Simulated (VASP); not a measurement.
# BN (P6_3mc) in VASP: single point with r2SCAN

Aim: the single point of BN with r2SCAN.

Program: VASP 6.6.1. These are calculated values, not measurements. Logs are shortened: lines on timing, memory, paths and dates and some standing lists are left out, and cuts for length are marked.

**1. The cell of the first run**

Symmetry: P6_3mc, No. 186, hexagonal system. The conventional cell has a = 2.544 Å, b = 2.544 Å, c = 4.208 Å, α = 90.00°, β = 90.00°, γ = 120.00°. Within 2.1 Å of B (site symmetry 3m) lie 4 N at 1.56 to 1.58 Å. Within 2.1 Å of N (site symmetry 3m) lie 4 B at 1.56 to 1.58 Å.

**2. Single point, r2SCAN**

The input, POSCAR:

```
BN
1.0
    2.5439959542      0.0000000000      0.0000000000
   -1.2719979771      2.2031651235      0.0000000000
    0.0000000000      0.0000000000      4.2077357024
B N
2 2
Direct
    0.6666666667      0.3333333333      0.0001960257
    0.3333333333      0.6666666667      0.5001960257
    0.6666666667      0.3333333333      0.3748039743
    0.3333333333      0.6666666667      0.8748039743
```

The input, INCAR.step1:

```
ALGO = Normal
EDIFF = 1E-5
ENCUT = 1460
GGA = PE
GGA_COMPAT = False
ISMEAR = 0
LASPH = True
LCHARG = False
LREAL = False
LWAVE = True
NBANDS = 16
NELM = 120
PREC = Accurate
SIGMA = 0.01
```

The input, INCAR.step2:

```
ALGO = Normal
EDIFF = 1E-6
ENCUT = 1460
GGA_COMPAT = False
ISIF = 2
ISMEAR = 0
ISTART = 1
LASPH = True
LCHARG = True
LELF = True
LMIXTAU = True
LREAL = False
LVHAR = True
LWAVE = False
METAGGA = R2SCAN
NBANDS = 16
NELM = 120
PREC = Accurate
SIGMA = 0.01
```

The input, KPOINTS:

```
k-points
0
Gamma
  8 8 5
```

Potentials or basis: VASP PAW PBE potentials, release 64 (B_h, N_h).

Launch:

```
> cat potpaw_PBE.64/B_h/POTCAR potpaw_PBE.64/N_h/POTCAR > POTCAR
> cp INCAR.step1 INCAR
> mpirun -np 1 vasp_std > vasp.out
> cp INCAR.step2 INCAR
> mpirun -np 1 vasp_std > vasp.out
```

OUTCAR:

```text
EDIFF = 1E-6
   ENCUT = 1460
   ISIF = 2
   ISMEAR = 0
   ISTART = 1
   LASPH = True
   LREAL = False
   METAGGA = R2SCAN
   NELM = 120
   PREC = Accurate

 ion  position               nearest neighbor table
   1  0.667  0.333  0.000-
   2  0.333  0.667  0.500-
   3  0.667  0.333  0.375-
   4  0.333  0.667  0.875-

  LATTYP: Found a hexagonal cell.
 ALAT       =     2.5439959542
 C/A-ratio  =     1.6539867901

  Lattice vectors:

 A1 = (   2.5439959542,   0.0000000000,   0.0000000000)
 A2 = (  -1.2719979771,   2.2031651235,   0.0000000000)
 A3 = (   0.0000000000,   0.0000000000,   4.2077357024)

Analysis of symmetry for initial positions (statically):
=====================================================================
 Subroutine PRICEL returns:
 Original cell was already a primitive cell.

 Routine SETGRP: Setting up the symmetry group for a
 hexagonal supercell.

 Subroutine GETGRP returns: Found 12 space group operations
 (whereof  6 operations were pure point group operations)
 out of a pool of 24 trial point group operations.

The static configuration has the point symmetry C_3v.
 The point group associated with its full space group is C_6v.

Analysis of symmetry for dynamics (positions and initial velocities):
=====================================================================
 Subroutine PRICEL returns:
 Original cell was already a primitive cell.

 Routine SETGRP: Setting up the symmetry group for a
 hexagonal supercell.

 Subroutine GETGRP returns: Found 12 space group operations
 (whereof  6 operations were pure point group operations)
 out of a pool of 24 trial point group operations.

The dynamic configuration has the point symmetry C_3v.
 The point group associated with its full space group is C_6v.

 Subroutine INISYM returns: Found 12 space group operations
 (whereof  6 operations are pure point group operations),
 and found     1 'primitive' translations

----------------------------------------------------------------------------------------

                                     Primitive cell

  volume of cell :      23.5837

  direct lattice vectors                    reciprocal lattice vectors
     2.543995954  0.000000000  0.000000000     0.393082386  0.226946221  0.000000000
    -1.271997977  2.203165123  0.000000000     0.000000000  0.453892443  0.000000000
     0.000000000  0.000000000  4.207735702     0.000000000  0.000000000  0.237657512

  length of vectors
     2.543995954  2.543995954  4.207735702     0.453892443  0.453892443  0.237657512

  position of ions in fractional coordinates (direct lattice)
     0.666666667  0.333333333  0.000196026
     0.333333333  0.666666667  0.500196026
     0.666666667  0.333333333  0.374803974
     0.333333333  0.666666667  0.874803974

  ion indices of the primitive-cell ions
   primitive index   ion index
                 1           1
                 2           2
                 3           3
                 4           4

----------------------------------------------------------------------------------------

 KPOINTS: k-points

Automatic generation of k-mesh.
 Grid dimensions read from file:
 generate k-points for:    8    8    5

 Generating k-lattice:

  Cartesian coordinates                     Fractional coordinates (reciprocal lattice)
     0.049135298  0.028368278  0.000000000     0.125000000  0.000000000  0.000000000
     0.000000000  0.056736555  0.000000000     0.000000000  0.125000000  0.000000000
     0.000000000  0.000000000  0.047531502     0.000000000  0.000000000  0.200000000

  Length of vectors
     0.056736555  0.056736555  0.047531502

  Shift w.r.t. Gamma in fractional coordinates (k-lattice)
     0.000000000  0.000000000  0.000000000

 Subroutine IBZKPT returns following result:
 ===========================================

 Found     30 irreducible k-points:

 Following reciprocal coordinates:
            Coordinates               Weight
  0.000000  0.000000  0.000000      1.000000
  0.125000  0.000000  0.000000      6.000000
  0.250000  0.000000  0.000000      6.000000
  0.375000  0.000000  0.000000      6.000000
  0.500000  0.000000  0.000000      3.000000
  0.125000  0.125000  0.000000      6.000000
[... 16 lines left out ...]
  0.250000  0.000000  0.400000     12.000000
  0.375000  0.000000  0.400000     12.000000
 [... further k-points ...]
   k-points           NKPTS =     30   k-points in BZ     NKDIM =     30   number of bands    NBANDS=     16
   number of dos      NEDOS =    301   number of ions     NIONS =      4
   total plane-waves  NPLWV =  55296
   dimension x,y,z NGX =    32 NGY =   32 NGZ =   54
   dimension x,y,z NGXF=    64 NGYF=   64 NGZF=  108
   ions per type =               2   2
   NGX,Y,Z   is equivalent  to a cutoff of  20.91, 20.91, 21.34 a.u.
   NGXF,Y,Z  is equivalent  to a cutoff of  41.82, 41.82, 42.67 a.u.
 SYSTEM =  unknown system
   PREC   = accura    normal or accurate (medium, high low for compatibility)
   ISTART =      1    job   : 0-new  1-cont  2-samecut
   ICHARG =      0    charge: 1-file 2-atom 10-const
   ISPIN  =      1    spin polarized calculation?
   LNONCOLLINEAR =      F non collinear calculations
   LSORBIT =      F    spin-orbit coupling
   LASPH  =      T    aspherical Exc in radial PAW
   ENCUT  = 1460.0 eV 107.31 Ry   10.36 a.u.   7.93  7.93 13.11*2*pi/ulx,y,z
   NELM   =    120;   NELMIN=  2; NELMDL=  0     # of ELM steps
   EDIFF  = 0.1E-05   stopping-criterion for ELM
   LREAL  =      F    real-space projection
   EDIFFG = 0.1E-04   stopping-criterion for IOM
   NSW    =      0    number of steps for IOM
   IBRION =     -1    ionic relax: 0-MD 1-quasi-New 2-CG
   NFREE  =      0    steps in history (QN), initial steepest desc. (CG)
   ISIF   =      2    stress and relaxation
   ISYM   =      2    0-nonsym 1-usesym 2-fastsym
   POTIM  = 0.5000    time-step for ionic-motion
   TEBEG  =    0.0;   TEEND  =   0.0 temperature during run
   PSTRESS=    0.0 pullay stress
   NELECT =      16.0000    total number of electrons
   NUPDOWN=      -1.0000    fix difference up-down
   EMIN   =  10.00;   EMAX   =-10.00  energy-range for DOS
   EFERMI =   0.00;   METHOD = LEGACY
   ISMEAR =     0;   SIGMA  =   0.01  broadening in eV -4-tet -1-fermi 0-gaus
   EFERMI_NEDOS =   21; number of points for ismear=-14 and -15
   IALGO  =     38    algorithm
   IMIX   =      4    mixing-type and parameters
     AMIX     =   0.40;   BMIX     =  1.00
     AMIX_MAG =   1.60;   BMIX_MAG =  1.00
  volume/ion in A,a.u.               =       5.90        39.79
  Fermi-wavevector in a.u.,A,eV,Ry     =   1.438503  2.718377 28.154422  2.069292
  Thomas-Fermi vector in A             =   2.557463
   LORBIT       =      0    0 simple, 1 ext, 2 COOP (PROOUT), +10 PAW based schemes
   METAGGA = R2SCAN    functional components
   LHFCALC =     F    Hartree Fock is set to
   AEXX    =    0.0000 exact exchange contribution
   IVDW    =     0    specifies the selected vdW correction
   LEPSILON=     F    determine dielectric tensor
   LRPA    =     F    only Hartree local field effects (RPA)
 non-spin polarized calculation
 Gauss-broadening in eV      SIGMA  =   0.01
  energy-cutoff  :     1460.00
  volume of cell :       23.58
 maximum number of plane-waves:      3013
 NGX is ok and might be reduce to    32

 number of electron      16.0000000 magnetization

 Free energy of the ion-electron system (eV)
  ---------------------------------------------------
  ext. energy  EPLUGINS =         0.00000000
  ---------------------------------------------------
  free energy    TOTEN  =       -38.32969830 eV

  energy without entropy =      -38.32969830  energy(sigma->0) =      -38.32969830

 E-fermi :   9.2044     XC(G=0): -13.7554

 val. band max:        9.1101050710   @ k =   0.0000   0.0000   0.0000
 cond. band min:      15.1723230096   @ k =   0.3750   0.2500   0.0000
 fundamental gap:      6.0622179386
 Fermi energy:         9.2044476869

 k-point     1 :       0.0000    0.0000    0.0000
  band No.  band energies     occupation
      1     -12.3739      2.00000
      2      -8.1348      2.00000
      3      -2.2107      2.00000
      4       6.9040      2.00000
      5       6.9040      2.00000
      6       8.8402      2.00000
[... 8 lines left out ...]
     15      21.9000      0.00000
     16      26.5594      0.00000

 k-point     2 :       0.1250    0.0000    0.0000
  band No.  band energies     occupation
      1     -12.0226      2.00000
      2      -7.8695      2.00000
      3      -1.8618      2.00000
      4       5.3902      2.00000
      5       6.2943      2.00000
      6       7.8391      2.00000
[... 8 lines left out ...]
     15      22.9170      0.00000
     16      25.9288      0.00000

 k-point     3 :       0.2500    0.0000    0.0000
  band No.  band energies     occupation
      1     -10.9991      2.00000
      2      -7.1759      2.00000
      3      -0.8506      2.00000
      4       2.3884      2.00000
      5       5.1476      2.00000
      6       5.1612      2.00000
[... 8 lines left out ...]
     15      25.2120      0.00000
     16      25.6325      0.00000

 k-point     4 :       0.3750    0.0000    0.0000
  band No.  band energies     occupation
      1      -9.4470      2.00000
      2      -6.5681      2.00000
      3      -0.1185      2.00000
      4       0.6483      2.00000
      5       2.4885      2.00000
      6       4.2515      2.00000
[... 8 lines left out ...]
     15      26.1035      0.00000
     16      27.4187      0.00000
[... 324 lines left out ...]
 k-point    22 :       0.1250    0.0000    0.4000
  band No.  band energies     occupation
      1     -11.0569      2.00000
      2      -9.9268      2.00000
      3       1.8102      2.00000
      4       4.6640      2.00000
      5       6.1754      2.00000
      6       7.0088      2.00000
[... 8 lines left out ...]
     15      23.0850      0.00000
     16      24.5024      0.00000

 k-point    23 :       0.2500    0.0000    0.4000
  band No.  band energies     occupation
      1     -10.0775      2.00000
      2      -9.0151      2.00000
      3       1.7410      2.00000
      4       3.1773      2.00000
      5       4.0135      2.00000
      6       5.8323      2.00000
[... 8 lines left out ...]
     15      24.4964      0.00000
     16      25.3005      0.00000

 k-point    24 :       0.3750    0.0000    0.4000
  band No.  band energies     occupation
      1      -8.6526      2.00000
      2      -7.7949      2.00000
      3      -0.3397      2.00000
      4       0.5206      2.00000
      5       4.1776      2.00000
      6       5.0828      2.00000
[... 8 lines left out ...]
     15      25.5607      0.00000
     16      26.8984      0.00000

 [... further k-points ...]
[... 5 lines left out ...]
  --------------------------------------------------------------------------------------
  -------------------------------------------------------------------------------------
  Total       -0.0798977     -0.0798977     -0.0740148      0.0000000      0.0000000      0.0000000
  in kB       -5.4279154     -5.4279154     -5.0282547      0.0000000      0.0000000      0.0000000
  external PRESSURE =      -5.2946952 kB  Pullay stress =       0.0000000 kB

 VOLUME and BASIS-vectors are now :
 -----------------------------------------------------------------------------
  energy-cutoff  :     1460.00
  volume of cell :       23.58
      direct lattice vectors                 reciprocal lattice vectors
     2.543995954  0.000000000  0.000000000     0.393082386  0.226946221  0.000000000
    -1.271997977  2.203165123  0.000000000     0.000000000  0.453892443  0.000000000
     0.000000000  0.000000000  4.207735702     0.000000000  0.000000000  0.237657512

 POSITION                                       TOTAL-FORCE (eV/Angst)
 -----------------------------------------------------------------------------------
      1.27200      0.73439      0.00082        -0.000000     -0.000000      0.002015
     -0.00000      1.46878      2.10469         0.000000      0.000000      0.002015
      1.27200      0.73439      1.57708         0.000000     -0.000000     -0.002015
     -0.00000      1.46878      3.68094        -0.000000      0.000000     -0.002015
 -----------------------------------------------------------------------------------
    total drift:                               -0.000000     -0.000000      0.007364

  FREE ENERGIE OF THE ION-ELECTRON SYSTEM (eV)
  ---------------------------------------------------
  free  energy   TOTEN  =       -38.3296982977 eV

  energy  without entropy=      -38.3296982977  energy(sigma->0) =      -38.32969830
```

Wall time 2.3 min (1 thread of AMD EPYC 7R13 (Zen 3), shared host); peak memory 0.21 GiB.

What came out:

* Free energy: -38.3297 eV
* Pressure: -0.5 GPa
* Band gap on the k mesh: 6.06 eV (least direct gap 8.99 eV)

Forces on the atoms (eV/Å):
```
B    0.000  0.000  0.002
B    0.000  0.000  0.002
N    0.000  0.000 -0.002
N    0.000  0.000 -0.002
```

Levels at points of the mesh, in eV from the valence-band top:
```
           k point  band 5  band 6  band 7  band 8  band 9  band 10  band 11  band 12
(0.00, 0.00, 0.00)   -2.21   -0.27    0.00    0.00    9.10     9.10     9.33    10.21
(0.50, 0.00, 0.00)   -7.20   -5.18   -4.52   -2.19    7.31     8.61    11.40    12.23
```

Caveat: the PAW data sets were made with another functional, which shifts forces and pressure a little.
